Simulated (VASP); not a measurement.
Here is a VASP 6.6.1 calculation.

Contents of INCAR:

```
SYSTEM = Si32HC32
  ALGO = Normal
  EDIFF = 1E-6
  ENCUT = 520
  GGA = PE
  GGA_COMPAT = .False.
  ISIF = 2
  ISMEAR = -1
  ISYM = 0
  LASPH = .True.
  LCHARG = .False.
  LREAL = Auto
  LWAVE = .False.
  NBANDS = 166
  NELECT = 256.0
  NELM = 120
  PREC = Accurate
  SIGMA = 0.05
```

The input KPOINTS:

```
Automatic mesh
0
Gamma
  1 1 1
  0.25 0.25 0.25
```

POSCAR

```
Si32HC32
1.0
    8.7137060000      0.0000000000      0.0000000000
    0.0000000000      8.7137060000      0.0000000000
    0.0000000000      0.0000000000      8.7137060000
Si C H
32 32 1
Direct
    0.9987840000      0.9990230000      0.9987560000
    0.9996990000      0.9999530000      0.4980770000
    0.9995220000      0.4984520000      0.9992580000
    0.9993600000      0.4985750000      0.4988590000
    0.4982030000      0.9997820000      0.9992650000
    0.4983810000      0.9995620000      0.4988590000
    0.4983280000      0.4985380000      0.9994780000
    0.4978640000      0.4982060000      0.4962030000
    0.2486570000      0.2488950000      0.9990860000
    0.2493830000      0.2496070000      0.4984910000
    0.2475100000      0.7493550000      0.9996140000
    0.2478120000      0.7492440000      0.4984860000
    0.7491140000      0.2477680000      0.9995970000
    0.7490050000      0.2480820000      0.4985090000
    0.7484430000      0.7486740000      0.9993940000
    0.7539560000      0.7540850000      0.4860830000
    0.2487040000      0.9994340000      0.2486660000
    0.2478490000      0.9997450000      0.7491790000
    0.2490060000      0.4987070000      0.2491130000
    0.2477860000      0.4987570000      0.7489370000
    0.7492910000      0.0000910000      0.2474720000
    0.7482180000      0.0000850000      0.7484370000
    0.7489310000      0.4984000000      0.2470640000
    0.7523330000      0.4896290000      0.7536750000
    0.9991890000      0.2489360000      0.2486560000
    0.9995030000      0.2480890000      0.7491710000
    0.9998560000      0.7495230000      0.2474600000
    0.9998140000      0.7484510000      0.7484420000
    0.4984730000      0.2492590000      0.2491390000
    0.4985450000      0.2480600000      0.7489430000
    0.4981660000      0.7491740000      0.2470660000
    0.4892200000      0.7525500000      0.7537650000
    0.1239300000      0.1241570000      0.1239100000
    0.1245370000      0.1247620000      0.6239160000
    0.1243340000      0.6240070000      0.1244280000
    0.1239610000      0.6239490000      0.6236250000
    0.6237710000      0.1245740000      0.1244410000
    0.6237100000      0.1242070000      0.6236250000
    0.6237020000      0.6239510000      0.1236760000
    0.6273350000      0.6274800000      0.6295720000
    0.3739560000      0.3741840000      0.1244150000
    0.3760540000      0.3763080000      0.6245990000
    0.3735330000      0.8744820000      0.1236430000
    0.3725460000      0.8747780000      0.6234720000
    0.8742370000      0.3737650000      0.1236480000
    0.8745690000      0.3727750000      0.6234810000
    0.8738390000      0.8740800000      0.1235500000
    0.8732360000      0.8734750000      0.6227180000
    0.3741390000      0.1244070000      0.3742140000
    0.3736540000      0.1242660000      0.8739380000
    0.3752630000      0.6252710000      0.3749400000
    0.3719410000      0.6232570000      0.8753260000
    0.8740690000      0.1241870000      0.3736880000
    0.8738490000      0.1236710000      0.8737580000
    0.8750310000      0.6229320000      0.3718740000
    0.8736320000      0.6234000000      0.8735700000
    0.1241910000      0.3743590000      0.3741920000
    0.1240050000      0.3738750000      0.8739530000
    0.1239220000      0.8743270000      0.3736870000
    0.1234430000      0.8740810000      0.8737550000
    0.6250100000      0.3755650000      0.3749810000
    0.6230770000      0.3722170000      0.8752960000
    0.6227390000      0.8752050000      0.3719110000
    0.6231410000      0.8738460000      0.8735480000
    0.7086090000      0.7101370000      0.6901230000
```

Potentials or basis: VASP PAW PBE potentials, release 64 (Si, C, H).

Run with:

```console
$ cat potpaw_PBE.64/Si/POTCAR potpaw_PBE.64/C/POTCAR potpaw_PBE.64/H/POTCAR > POTCAR
$ mpirun -np 1 vasp_std > vasp.out
```

(1) Estimate the largest force.

Results:

(1) 0.384 eV/Å.

Caveat: the cell carries a net charge on a neutralising background, which shifts energy and pressure.

Timing: the PBE single point behind this (65 atoms in its input) needed 28 min on one MPI rank of virtual AMD Turin. The host was shared with other jobs.
